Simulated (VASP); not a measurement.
# Si2W (I4/mmm) in VASP: a series of runs, part 2 of 2

VASP 6.6.1. The steps go on from the part before.

## (3) Single point, PBEsol+U

File INCAR:

```
SYSTEM = Si2W
  ALGO = Normal
  EDIFF = 1E-6
  ENCUT = 520
  GGA = PS
  ISIF = 2
  ISMEAR = -1
  LASPH = .TRUE.
  LCHARG = .TRUE.
  LDAU = .TRUE.
  LDAUJ = 0 0
  LDAUL = 2 -1
  LDAUPRINT = 1
  LDAUTYPE = 2
  LDAUU = 6 0
  LELF = .TRUE.
  LMAXMIX = 4
  LREAL = .FALSE.
  LVHAR = .TRUE.
  LWAVE = .FALSE.
  NBANDS = 18
  NELM = 150
  PREC = Accurate
  SIGMA = 0.05
```

File KPOINTS:

```
k-points
0
G
  12 12 12
  0 0 0
```

File POSCAR:

```
Si2W
1.0
   -1.6069000000      1.6069000000      3.9149500000
    1.6069000000     -1.6069000000      3.9149500000
    1.6069000000      1.6069000000     -3.9149500000
W Si
1 2
Direct
    0.0000000000      0.0000000000      0.0000000000
    0.6653000000      0.6653000000      0.0000000000
    0.3347000000      0.3347000000      0.0000000000
```

Potentials or basis: VASP PAW PBE potentials, release 64 (W_sv, Si).

On the command line:

```bash
> cat potpaw_PBE.64/W_sv/POTCAR potpaw_PBE.64/Si/POTCAR > POTCAR
> mpirun -np 1 vasp_std > vasp.out
```

OUTCAR:

```text
SYSTEM = Si2W
   EDIFF = 1E-6
   ENCUT = 520
   GGA = PS
   ISIF = 2
   ISMEAR = -1
   LASPH = .TRUE.
   LREAL = .FALSE.
   NELM = 150
   PREC = Accurate

 ion  position               nearest neighbor table
   1  0.000  0.000  0.000-   2 2.62   2 2.62   2 2.62   3 2.62   2 2.62   3 2.62   3 2.62   3 2.62
                             2 2.62   3 2.62
   2  0.665  0.665  0.000-   3 2.59   1 2.62   1 2.62   1 2.62   1 2.62   1 2.62   3 2.63   3 2.63
                             3 2.63   3 2.63
   3  0.335  0.335  0.000-   2 2.59   1 2.62   1 2.62   1 2.62   1 2.62   1 2.62   2 2.63   2 2.63
                             2 2.63   2 2.63

  LATTYP: Found a body centered tetragonal cell.
[... 739 lines left out ...]
  --------------------------------------------------------------------------------------
  -------------------------------------------------------------------------------------
  Total        1.0925700      1.0925700      1.0358442      0.0000000     -0.0000000      0.0000000
  in kB       43.2908332     43.2908332     41.0431910      0.0000000     -0.0000000      0.0000000
  external PRESSURE =      42.5416191 kB  Pullay stress =       0.0000000 kB

 VOLUME and BASIS-vectors are now :
 -----------------------------------------------------------------------------
  energy-cutoff  :      520.00
  volume of cell :       40.44
      direct lattice vectors                 reciprocal lattice vectors
    -1.606900000  1.606900000  3.914950000     0.000000000  0.311158131  0.127715552
     1.606900000 -1.606900000  3.914950000     0.311158131  0.000000000  0.127715552
     1.606900000  1.606900000 -3.914950000     0.311158131  0.311158131  0.000000000

 POSITION                                       TOTAL-FORCE (eV/Angst)
 -----------------------------------------------------------------------------------
      0.00000      0.00000      0.00000         0.000000      0.000000     -0.000000
      0.00000      0.00000      5.20923        -0.000000     -0.000000     -0.061086
      0.00000      0.00000      2.62067         0.000000      0.000000      0.061086
 -----------------------------------------------------------------------------------
    total drift:                               -0.000000     -0.000000      0.000000

  FREE ENERGIE OF THE ION-ELECTRON SYSTEM (eV)
  ---------------------------------------------------
  free  energy   TOTEN  =       -19.8573286888 eV

  energy  without entropy=      -19.8547200568  energy(sigma->0) =      -19.85602437
```

OSZICAR:

```text
N       E                     dE             d eps       ncg     rms          rms(c)
DAV:   1     0.135651878932E+03    0.13565E+03   -0.10925E+04  5868   0.124E+03
DAV:   2    -0.164153057568E+02   -0.15207E+03   -0.14844E+03  6752   0.321E+02
DAV:   3    -0.210343727239E+02   -0.46191E+01   -0.45581E+01  7402   0.499E+01
DAV:   4    -0.210768933543E+02   -0.42521E-01   -0.42417E-01  7020   0.493E+00
DAV:   5    -0.210773180976E+02   -0.42474E-03   -0.42471E-03  7080   0.540E-01    0.253E+01
DAV:   6    -0.198941320817E+02    0.11832E+01   -0.51884E+00  6316   0.164E+01    0.766E+00
DAV:   7    -0.198524287988E+02    0.41703E-01   -0.19882E-01  6374   0.290E+00    0.407E+00
DAV:   8    -0.198517623025E+02    0.66650E-03   -0.71413E-02  7138   0.144E+00    0.382E-01
DAV:   9    -0.198547680651E+02   -0.30058E-02   -0.41234E-03  6846   0.394E-01    0.268E-01
DAV:  10    -0.198571898541E+02   -0.24218E-02   -0.45948E-03  6710   0.367E-01    0.699E-02
DAV:  11    -0.198572910357E+02   -0.10118E-03   -0.22936E-04  6834   0.856E-02    0.340E-02
DAV:  12    -0.198573178893E+02   -0.26854E-04   -0.35860E-05  6906   0.296E-02    0.161E-02
DAV:  13    -0.198573282554E+02   -0.10366E-04   -0.29333E-05  6566   0.250E-02    0.657E-03
DAV:  14    -0.198573286888E+02   -0.43341E-06   -0.14581E-06  3604   0.676E-03
   1 F= -.19857329E+02 E0= -.19856024E+02  d E =-.260863E-02
```

stdout:

```text
POSCAR found type information on POSCAR W Si
 POSCAR found :  2 types and       3 ions
 scaLAPACK will be used
 -----------------------------------------------------------------------------
|                                                                             |
|                                                                             |
|     You enforced a specific xc type in the INCAR file but a different       |
|     I HOPE YOU KNOW WHAT YOU ARE DOING!                                     |
|                                                                             |
 -----------------------------------------------------------------------------

 LDA part: xc-table for (Slater+PW92), standard interpolation
 POSCAR, INCAR and KPOINTS ok, starting setup
 FFT: planning ... GRIDC
 FFT: planning ... GRID_SOFT
 FFT: planning ... GRID
 WAVECAR not read
 entering main loop
```

Wall time 63 s (1 thread of Intel Xeon 6975P-C (Granite Rapids), shared host); peak memory 0.27 GiB.

What came out:

- Free energy: -19.8573 eV
- Pressure: 4.3 GPa
- Largest force: 0.061 eV/Å
- Band gap on the k mesh: zero (bands 11 and 12 overlap by 1.24 eV)

Forces on the atoms (eV/Å):
```
W    0.000  0.000  0.000
Si   0.000  0.000 -0.061
Si   0.000  0.000  0.061
```

Levels at points of the mesh, in eV from the Fermi level:
| k point | band 7 | band 8 | band 9 | band 10 | band 11 | band 12 | band 13 | band 14 | band 15 | band 16 |
| --- | --- | --- | --- | --- | --- | --- | --- | --- | --- | --- |
| (0.00, 0.00, 0.00) | -3.90 | -2.94 | -2.94 | -2.81 | 0.49 | 2.58 | 2.75 | 2.86 | 2.86 | 4.92 |
| (0.50, 0.00, 0.00) | -5.83 | -5.04 | -2.92 | -2.57 | -0.53 | 2.66 | 3.37 | 3.77 | 4.44 | 4.89 |
| (0.50, 0.50, 0.00) | -6.18 | -5.60 | -5.07 | -3.36 | -2.03 | 2.63 | 3.45 | 3.81 | 3.85 | 4.05 |
| (0.50, 0.50, 0.50) | -3.42 | -2.40 | -0.99 | -0.99 | -0.59 | -0.59 | 0.67 | 4.35 | 4.87 | 6.23 |

Eigenvalues of the final occupation matrices:
| site | spin | trace | eigenvalues |
| --- | --- | --- | --- |
| site 1 d | 1 | 1.76 | 0.23 0.30 0.41 0.41 0.42 |
| site 1 d | 2 | 1.76 | 0.23 0.30 0.41 0.41 0.42 |

Caveat: the cell stands under pressure; the PAW data sets were made with another functional, which shifts forces and pressure a little; spin-orbit coupling is left out, which moves the levels of the heavy elements; U without spin polarisation on a metal has little footing; the U is typed as a test and isn't derived for this compound.

## (4) Relaxation of cell and atoms, PBE

File INCAR:

```
SYSTEM = Si2W
ALGO = Normal
EDIFF = 1E-6
EDIFFG = -0.01
ENCUT = 600
GGA = PE
IBRION = 2
ISIF = 3
ISMEAR = -1
LASPH = .True.
LCHARG = .False.
LREAL = .False.
LWAVE = .False.
NELM = 80
NSW = 60
PREC = Accurate
SIGMA = 0.05
```

File KPOINTS:

```
k-points
0
Gamma
  12 12 12
  0 0 0
```

POSCAR is that of step 3.

On the command line:

```bash
> cat potpaw_PBE.64/W_sv/POTCAR potpaw_PBE.64/Si/POTCAR > POTCAR
> mpirun -np 1 vasp_std > vasp.out
```

It took 12 min on 1 thread of AMD EPYC 7R43 (Zen 3), shared host; peak memory 0.26 GiB.

It converged, with:

```
Free energy                           : -24.8159 eV
Relaxed volume                        : 13.68 Å³/atom
Relaxed cell                          : a = 4.549 Å, b = 4.549 Å, c = 4.549 Å, α = 138.41°, β = 138.41°, γ = 60.27°
Space group after relaxing (to 0.1 Å) : I4/mmm (No. 139)
Energy gained by relaxing             : 2.1 meV/atom
Ionic steps                           : 5
Pressure after relaxing               : 0.1 GPa
Band gap on the k mesh                : zero (bands 11 and 12 overlap by 1.28 eV)
```

Forces in eV/Å, atoms in the order of the input:
```
W    0.000  0.000  0.000
Si   0.000  0.000  0.003
Si   0.000  0.000 -0.003
```

Stress tensor (GPa, compression positive):
```
0.02 0.00 0.00
0.00 0.02 0.00
0.00 0.00 0.11
```

Step by step:
| step | energy change (eV) | largest force (eV/Å) | pressure (GPa) | volume (Å³) |
| --- | --- | --- | --- | --- |
| 1 | 0.0000 | 0.0786 | 3.39 | 40.44 |
| 2 | 0.0134 | 0.1010 | -5.53 | 42.13 |
| 3 | -0.0064 | 0.0105 | -0.02 | 41.04 |
| 4 | -0.0064 | 0.0118 | 0.04 | 41.03 |
| 5 | -0.0064 | 0.0027 | 0.05 | 41.03 |

Final structure:
```xyz
3
Lattice="-1.6147 1.6147 3.9338 1.6147 -1.6147 3.9338 1.6147 1.6147 -3.9338" Properties=species:S:1:pos:R:3 pbc="T T T"
W     0.0000    0.0000    0.0000
Si    0.0000    0.0000    5.2362
Si    0.0000    0.0000    2.6314
```

Levels at points of the mesh, in eV from the Fermi level:
| k point | band 8 | band 9 | band 10 | band 11 | band 12 | band 13 | band 14 | band 15 |
| --- | --- | --- | --- | --- | --- | --- | --- | --- |
| (0.00, 0.00, 0.00) | -3.26 | -2.82 | -2.82 | 0.59 | 2.63 | 2.97 | 3.03 | 3.03 |
| (0.50, 0.00, 0.00) | -4.82 | -2.76 | -2.73 | -0.43 | 2.64 | 2.74 | 3.90 | 4.30 |
| (0.50, 0.50, 0.00) | -5.52 | -4.97 | -3.20 | -1.76 | 2.72 | 2.90 | 3.05 | 3.84 |
| (0.50, 0.50, 0.50) | -2.56 | -0.86 | -0.86 | -0.50 | -0.50 | 0.76 | 4.43 | 4.71 |

Caveat: spin-orbit coupling is left out, which moves the levels of the heavy elements.

## (5) Relaxation of cell and atoms, PBEsol

File INCAR:

```
ALGO     = Normal         # electronic algorithm
EDIFF    = 1E-7           # SCF threshold, eV
EDIFFG   = -0.01          # ionic threshold
ENCUT    = 600            # plane-wave cutoff, eV
GGA      = PS             # functional
IBRION   = 2              # ionic algorithm
ISIF     = 3              # what is computed and relaxed
ISMEAR   = -1             # smearing method
LASPH    = T              # aspherical terms in the spheres
LCHARG   = F              # write CHGCAR
LREAL    = F              # projectors in reciprocal space
LWAVE    = F              # write WAVECAR
NELM     = 80             # most SCF steps
NSW      = 60             # ionic steps
PREC     = Accurate       # precision mode
SIGMA    = 0.05           # smearing width, eV
```

File KPOINTS:

```
k-points
0
Gamma
  12 12 12
```

POSCAR is that of step 4.

On the command line:

```bash
> cat potpaw_PBE.64/W_sv/POTCAR potpaw_PBE.64/Si/POTCAR > POTCAR
> mpirun -np 1 vasp_std > vasp.out
```

Run time: 12 min. Hardware: 1 thread of AMD EPYC 7R43 (Zen 3), shared host; peak memory 0.26 GiB.

Results (log left out):

```yaml
Free_energy: -26.6409 eV
Relaxed_volume: 13.38 Å³/atom
Relaxed_cell: a = 4.520 Å, b = 4.520 Å, c = 4.520 Å, α = 138.48°, β = 138.48°, γ = 60.17°
Space_group_after_relaxing_to_0.1_Å: I4/mmm (No. 139)
Energy_gained_by_relaxing: 0.5 meV/atom
Ionic_steps: 5
Pressure_after_relaxing: 0.0 GPa
Largest_force_after_relaxing: 0.010 eV/Å
Band_gap_on_the_k_mesh: zero (bands 11 and 12 overlap by 1.33 eV)
```

Forces on the atoms (eV/Å):
```
W    0.000  0.000  0.000
Si   0.000  0.000  0.010
Si   0.000  0.000 -0.010
```

Stress tensor (GPa, compression positive):
```
 0.04  0.00  0.00
 0.00  0.04  0.00
 0.00  0.00 -0.08
```

The path:
| step | energy change (eV) | largest force (eV/Å) | pressure (GPa) | volume (Å³) |
| --- | --- | --- | --- | --- |
| 1 | 0.0000 | 0.0269 | -1.61 | 40.44 |
| 2 | 0.0030 | 0.0515 | 3.00 | 39.65 |
| 3 | -0.0015 | 0.0359 | 0.06 | 40.14 |
| 4 | -0.0016 | 0.0026 | -0.01 | 40.14 |
| 5 | -0.0016 | 0.0096 | 0.00 | 40.14 |

Final structure:
```yaml
crystal:
  lattice:
    - [-1.60192, 1.60192, 3.91086]
    - [1.60192, -1.60192, 3.91086]
    - [1.60192, 1.60192, -3.91086]
  atoms:
    - { symbol: W, position: [0.00000, 0.00000, 0.00000] }
    - { symbol: Si, position: [0.66552, 0.66552, 0.00000] }
    - { symbol: Si, position: [0.33448, 0.33448, 0.00000] }
```

Levels at points of the mesh, in eV from the Fermi level:
| k point | band 8 | band 9 | band 10 | band 11 | band 12 | band 13 | band 14 | band 15 |
| --- | --- | --- | --- | --- | --- | --- | --- | --- |
| (0.00, 0.00, 0.00) | -3.41 | -2.88 | -2.88 | 0.61 | 2.79 | 2.86 | 3.11 | 3.11 |
| (0.50, 0.00, 0.00) | -4.89 | -2.83 | -2.82 | -0.47 | 2.70 | 2.80 | 3.93 | 4.44 |
| (0.50, 0.50, 0.00) | -5.49 | -5.07 | -3.32 | -1.77 | 2.80 | 2.97 | 3.13 | 3.88 |
| (0.50, 0.50, 0.50) | -2.64 | -0.84 | -0.84 | -0.53 | -0.53 | 0.78 | 4.49 | 4.95 |

Caveat: the PAW data sets were made with another functional, which shifts forces and pressure a little; spin-orbit coupling is left out, which moves the levels of the heavy elements.

## (6) Summary

| task | level | U | cell | cutoff (eV) | gap on the mesh (eV) | pressure (GPa) | relaxed volume (Å³/atom) | largest force (eV/Å) |
| --- | --- | --- | --- | --- | --- | --- | --- | --- |
| single point | PBEsol+U | W d U = 2.0 eV | as given | 520 | none | 0.1 | - | 0.02 |
| single point | PBEsol+U | W d U = 6.0 eV | as given | 520 | none | 4.3 | - | 0.06 |
| relaxation of cell and atoms | PBE | - | relaxed | 600 | none | 0.1 | 13.68 | - |
| relaxation of cell and atoms | PBEsol | - | relaxed | 600 | none | 0.0 | 13.38 | 0.01 |

Alike in all rows: potentials or basis VASP PAW PBE potentials, release 64 (W_sv, Si); no spin polarisation; k mesh 12 × 12 × 12; smearing fermi-dirac 0.05 eV.

Caveats: spin-orbit coupling is left out, which moves the levels of the heavy elements; the PAW data sets were made with another functional, which shifts forces and pressure a little (at least some runs); U without spin polarisation on a metal has little footing (at least some runs); the U is typed as a test and isn't derived for this compound (at least some runs); the cell stands under pressure (at least some runs).

Absolute energies hang on the potentials; compare differences alone.
